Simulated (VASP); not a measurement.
# HfS2 in VASP: single point with PBE

Aim: the single point of HfS2 with PBE.

All numbers are computed with VASP 6.6.1; they aren't measurements. Logs are shortened: lines on timing, memory, paths and dates and some standing lists are left out, and cuts for length are marked.

## Step 1: The cell of the first run

The cell holds a slab with vacuum, 3 atoms: a = 3.628 Å, b = 3.628 Å, c = 22.880 Å, α = 90.00°, β = 90.00°, γ = 120.00°.

## Step 2: Single point, PBE

Input file INCAR:

```
PREC = Accurate
ENCUT = 400
EDIFF = 1E-6
ISMEAR = 0
SIGMA = 0.04
LREAL = False
LASPH = True
NELM = 120
ALGO = Normal
ISIF = 2
LWAVE = False
LCHARG = False
LDIPOL = True
IDIPOL = 3
DIPOL = 0.5 0.5 0.382
GGA = PE
NBANDS = 18
GGA_COMPAT = False
NELMDL = -8
```

Input file KPOINTS:

```
Automatic mesh
0
Gamma
  12 12 1
```

Input file POSCAR:

```
HfS2
1.0
    3.6284043587      0.0000000000      0.0000000000
   -1.8142021794      3.1422903499      0.0000000000
    0.0000000000      0.0000000000     22.8800000000
S Hf
2 1
Direct
    0.3333333333      0.6666666667      0.3185310531
    0.6666666667      0.3333333333      0.4459205385
    0.0000000000      0.0000000000      0.3822109129
```

Potentials or basis: VASP PAW PBE potentials, release 64 (S, Hf_pv).

Launch:

```console
> cat potpaw_PBE.64/S/POTCAR potpaw_PBE.64/Hf_pv/POTCAR > POTCAR
> mpirun -np 1 vasp_std > vasp.out
```

OUTCAR:

```text
PREC = Accurate
   ENCUT = 400
   EDIFF = 1E-6
   ISMEAR = 0
   LREAL = False
   LASPH = True
   NELM = 120
   ISIF = 2
   GGA = PE
   NELMDL = -8

 ion  position               nearest neighbor table
   1  0.333  0.667  0.319-   3 2.55   3 2.55   3 2.55
   2  0.667  0.333  0.446-   3 2.55   3 2.55   3 2.55
   3  0.000  0.000  0.382-   1 2.55   1 2.55   1 2.55   2 2.55   2 2.55   2 2.55

  LATTYP: Found a hexagonal cell.
 ALAT       =     3.6284043587
 C/A-ratio  =     6.3058021483

  Lattice vectors:

 A1 = (   3.6284043587,   0.0000000000,   0.0000000000)
 A2 = (  -1.8142021794,   3.1422903499,   0.0000000000)
 A3 = (   0.0000000000,   0.0000000000,  22.8800000000)

Analysis of symmetry for initial positions (statically):
=====================================================================
 Subroutine PRICEL returns:
 Original cell was already a primitive cell.

 Routine SETGRP: Setting up the symmetry group for a
 hexagonal supercell.

 Subroutine GETGRP returns: Found  6 space group operations
 (whereof  6 operations were pure point group operations)
 out of a pool of 24 trial point group operations.

The static configuration has the point symmetry C_3v.

Analysis of symmetry for dynamics (positions and initial velocities):
=====================================================================
 Subroutine PRICEL returns:
 Original cell was already a primitive cell.

 Routine SETGRP: Setting up the symmetry group for a
 hexagonal supercell.

 Subroutine GETGRP returns: Found  6 space group operations
 (whereof  6 operations were pure point group operations)
 out of a pool of 24 trial point group operations.

The dynamic configuration has the point symmetry C_3v.

 Subroutine INISYM returns: Found  6 space group operations
 (whereof  6 operations are pure point group operations),
 and found     1 'primitive' translations

----------------------------------------------------------------------------------------

                                     Primitive cell

  volume of cell :     260.8663

  direct lattice vectors                    reciprocal lattice vectors
     3.628404359  0.000000000  0.000000000     0.275603241  0.159119605  0.000000000
    -1.814202179  3.142290350  0.000000000     0.000000000  0.318239210  0.000000000
     0.000000000  0.000000000 22.880000000     0.000000000  0.000000000  0.043706294

  length of vectors
     3.628404359  3.628404359 22.880000000     0.318239210  0.318239210  0.043706294

  position of ions in fractional coordinates (direct lattice)
     0.333333333  0.666666667  0.318531053
     0.666666667  0.333333333  0.445920538
     0.000000000  0.000000000  0.382210913

  ion indices of the primitive-cell ions
   primitive index   ion index
                 1           1
                 2           2
                 3           3

----------------------------------------------------------------------------------------

 KPOINTS: Automatic mesh

Automatic generation of k-mesh.
 Grid dimensions read from file:
 generate k-points for:   12   12    1

 Generating k-lattice:

  Cartesian coordinates                     Fractional coordinates (reciprocal lattice)
     0.022966937  0.013259967  0.000000000     0.083333333  0.000000000  0.000000000
     0.000000000  0.026519934  0.000000000     0.000000000  0.083333333  0.000000000
     0.000000000  0.000000000  0.043706294     0.000000000  0.000000000  1.000000000

  Length of vectors
     0.026519934  0.026519934  0.043706294

  Shift w.r.t. Gamma in fractional coordinates (k-lattice)
     0.000000000  0.000000000  0.000000000

 Subroutine IBZKPT returns following result:
 ===========================================

 Found     19 irreducible k-points:

 Following reciprocal coordinates:
            Coordinates               Weight
  0.000000  0.000000  0.000000      1.000000
  0.083333 -0.000000  0.000000      6.000000
  0.166667 -0.000000  0.000000      6.000000
  0.250000 -0.000000  0.000000      6.000000
  0.333333 -0.000000  0.000000      6.000000
  0.416667  0.000000  0.000000      6.000000
[... 11 lines left out ...]
  0.333333  0.250000  0.000000     12.000000
  0.333333  0.333333  0.000000      2.000000
   k-points           NKPTS =     19   k-points in BZ     NKDIM =     19   number of bands    NBANDS=     18
   number of dos      NEDOS =    301   number of ions     NIONS =      3
   total plane-waves  NPLWV =  86400
   dimension x,y,z NGX =    24 NGY =   24 NGZ =  150
   dimension x,y,z NGXF=    48 NGYF=   48 NGZF=  300
   ions per type =               2   1
   NGX,Y,Z   is equivalent  to a cutoff of  11.00, 11.00, 10.90 a.u.
   NGXF,Y,Z  is equivalent  to a cutoff of  21.99, 21.99, 21.80 a.u.
 SYSTEM =  unknown system
   PREC   = accura    normal or accurate (medium, high low for compatibility)
   ISTART =      0    job   : 0-new  1-cont  2-samecut
   ICHARG =      2    charge: 1-file 2-atom 10-const
   ISPIN  =      1    spin polarized calculation?
   LNONCOLLINEAR =      F non collinear calculations
   LSORBIT =      F    spin-orbit coupling
   LASPH  =      T    aspherical Exc in radial PAW
   ENCUT  =  400.0 eV  29.40 Ry    5.42 a.u.   5.92  5.92 37.31*2*pi/ulx,y,z
   NELM   =    120;   NELMIN=  2; NELMDL= -8     # of ELM steps
   EDIFF  = 0.1E-05   stopping-criterion for ELM
   LREAL  =      F    real-space projection
   EDIFFG = 0.1E-04   stopping-criterion for IOM
   NSW    =      0    number of steps for IOM
   IBRION =     -1    ionic relax: 0-MD 1-quasi-New 2-CG
   NFREE  =      0    steps in history (QN), initial steepest desc. (CG)
   ISIF   =      2    stress and relaxation
   ISYM   =      2    0-nonsym 1-usesym 2-fastsym
   POTIM  = 0.5000    time-step for ionic-motion
   TEBEG  =    0.0;   TEEND  =   0.0 temperature during run
   PSTRESS=    0.0 pullay stress
   NELECT =      22.0000    total number of electrons
   NUPDOWN=      -1.0000    fix difference up-down
   EMIN   =  10.00;   EMAX   =-10.00  energy-range for DOS
   EFERMI =   0.00;   METHOD = LEGACY
   ISMEAR =     0;   SIGMA  =   0.04  broadening in eV -4-tet -1-fermi 0-gaus
   EFERMI_NEDOS =   21; number of points for ismear=-14 and -15
   IALGO  =     38    algorithm
   IMIX   =      4    mixing-type and parameters
     AMIX     =   0.40;   BMIX     =  1.00
     AMIX_MAG =   1.60;   BMIX_MAG =  1.00
  volume/ion in A,a.u.               =      86.96       586.80
  Fermi-wavevector in a.u.,A,eV,Ry     =   0.717921  1.356673  7.012578  0.515410
  Thomas-Fermi vector in A             =   1.806725
   LORBIT       =      0    0 simple, 1 ext, 2 COOP (PROOUT), +10 PAW based schemes
   GGA     = PE    functional components
   LHFCALC =     F    Hartree Fock is set to
   AEXX    =    0.0000 exact exchange contribution
   IVDW    =     0    specifies the selected vdW correction
   LEPSILON=     F    determine dielectric tensor
   LRPA    =     F    only Hartree local field effects (RPA)
 non-spin polarized calculation
 Gauss-broadening in eV      SIGMA  =   0.04
  energy-cutoff  :      400.00
  volume of cell :      260.87
 maximum number of plane-waves:      4773
 NGX is ok and might be reduce to    24
   NGX = 11   NGY = 11   NGZ = 75

 dipolmoment           0.000000      0.000000     -0.000001 electrons x Angstroem

 number of electron      22.0000001 magnetization

 dipolmoment           0.000000      0.000000      0.000140 electrons x Angstroem

 Free energy of the ion-electron system (eV)
  ---------------------------------------------------
  ext. energy  EPLUGINS =         0.00000000
  ---------------------------------------------------
  free energy    TOTEN  =       -22.92103223 eV

  energy without entropy =      -22.92103223  energy(sigma->0) =      -22.92103223

 E-fermi :  -3.7196     XC(G=0):  -2.9127

 val. band max:       -3.9138388448   @ k =   0.0000   0.0000   0.0000
 cond. band min:      -2.6721203900   @ k =   0.5000  -0.0000   0.0000
 fundamental gap:      1.2417184548
 Fermi energy:        -3.7196460811

 k-point     1 :       0.0000    0.0000    0.0000
  band No.  band energies     occupation
      1     -34.5844      2.00000
      2     -34.4749      2.00000
      3     -34.4749      2.00000
      4     -16.7203      2.00000
      5     -15.3515      2.00000
      6      -7.9892      2.00000
[... 10 lines left out ...]
     17       1.7762      0.00000
     18       2.0682      0.00000

 k-point     2 :       0.0833   -0.0000    0.0000
  band No.  band energies     occupation
      1     -34.5819      2.00000
      2     -34.4879      2.00000
      3     -34.4778      2.00000
      4     -16.6406      2.00000
      5     -15.3558      2.00000
      6      -7.9003      2.00000
[... 10 lines left out ...]
     17       1.7346      0.00000
     18       2.2346      0.00000

 k-point     3 :       0.1667   -0.0000    0.0000
  band No.  band energies     occupation
      1     -34.5751      2.00000
      2     -34.5232      2.00000
      3     -34.4858      2.00000
      4     -16.4163      2.00000
      5     -15.3665      2.00000
      6      -7.6619      2.00000
[... 10 lines left out ...]
     17       2.2238      0.00000
     18       2.6370      0.00000

 k-point     4 :       0.2500   -0.0000    0.0000
  band No.  band energies     occupation
      1     -34.5724      2.00000
      2     -34.5643      2.00000
      3     -34.4967      2.00000
      4     -16.0960      2.00000
      5     -15.3735      2.00000
      6      -7.5055      2.00000
[... 270 lines left out ...]
      4     -15.3875      2.00000
      5     -15.3610      2.00000
      6      -7.8609      2.00000
[... 10 lines left out ...]
     17       3.9314      0.00000
     18       4.1668      0.00000

 k-point    18 :       0.3333    0.2500    0.0000
  band No.  band energies     occupation
      1     -34.6301      2.00000
      2     -34.5752      2.00000
      3     -34.5435      2.00000
      4     -15.3624      2.00000
      5     -15.2370      2.00000
      6      -7.9395      2.00000
[... 10 lines left out ...]
     17       3.9129      0.00000
     18       4.3786      0.00000

 k-point    19 :       0.3333    0.3333    0.0000
  band No.  band energies     occupation
      1     -34.6066      2.00000
      2     -34.6065      2.00000
      3     -34.5424      2.00000
      4     -15.2746      2.00000
      5     -15.2720      2.00000
      6      -7.6256      2.00000
[... 10 lines left out ...]
     17       4.0056      0.00000
     18       5.2409      0.00000

------------------------ aborting loop because EDIFF is reached ----------------------------------------

 vacuum level on the upper side and lower side of the slab       (xc-potential included)        -0.119        -0.119

  FORCE on cell =-STRESS in cart. coord.  units (eV):
  Direction    XX          YY          ZZ          XY          YZ          ZX
  --------------------------------------------------------------------------------------
  -------------------------------------------------------------------------------------
  Total        0.1703575      0.1703575     -0.2239973     -0.0000000     -0.0000000      0.0000000
  in kB        1.0462945      1.0462945     -1.3757367     -0.0000000     -0.0000000      0.0000000
  external PRESSURE =       0.2389508 kB  Pullay stress =       0.0000000 kB

 VOLUME and BASIS-vectors are now :
 -----------------------------------------------------------------------------
  energy-cutoff  :      400.00
  volume of cell :      260.87
      direct lattice vectors                 reciprocal lattice vectors
     3.628404359  0.000000000  0.000000000     0.275603241  0.159119605  0.000000000
    -1.814202179  3.142290350  0.000000000     0.000000000  0.318239210  0.000000000
     0.000000000  0.000000000 22.880000000     0.000000000  0.000000000  0.043706294

 POSITION                                       TOTAL-FORCE (eV/Angst)
 -----------------------------------------------------------------------------------
     -0.00000      2.09486      7.28799        -0.000000      0.000000      0.065242
      1.81420      1.04743     10.20266         0.000000     -0.000000     -0.071166
      0.00000      0.00000      8.74499         0.000000     -0.000000      0.005924
 -----------------------------------------------------------------------------------
    total drift:                                0.000000     -0.000000      0.000673

  FREE ENERGIE OF THE ION-ELECTRON SYSTEM (eV)
  ---------------------------------------------------
  free  energy   TOTEN  =       -22.9210322348 eV

  energy  without entropy=      -22.9210322348  energy(sigma->0) =      -22.92103223

 vacuum level on the upper side and lower side of the slab         2.334         2.333
```

Wall time 72 s (1 thread of Intel Xeon (Emerald Rapids), shared host); peak memory 0.28 GiB.

Results:

```yaml
Free_energy: -22.9210 eV
Largest_force: 0.071 eV/Å
Band_gap_on_the_k_mesh: 1.24 eV (least direct gap 2.08 eV)
```

Forces in eV/Å, atoms in the order of the input:
```
S    0.000  0.000  0.065
S    0.000  0.000 -0.071
Hf   0.000  0.000  0.006
```

Caveat: spin-orbit coupling is left out, which moves the levels of the heavy elements.
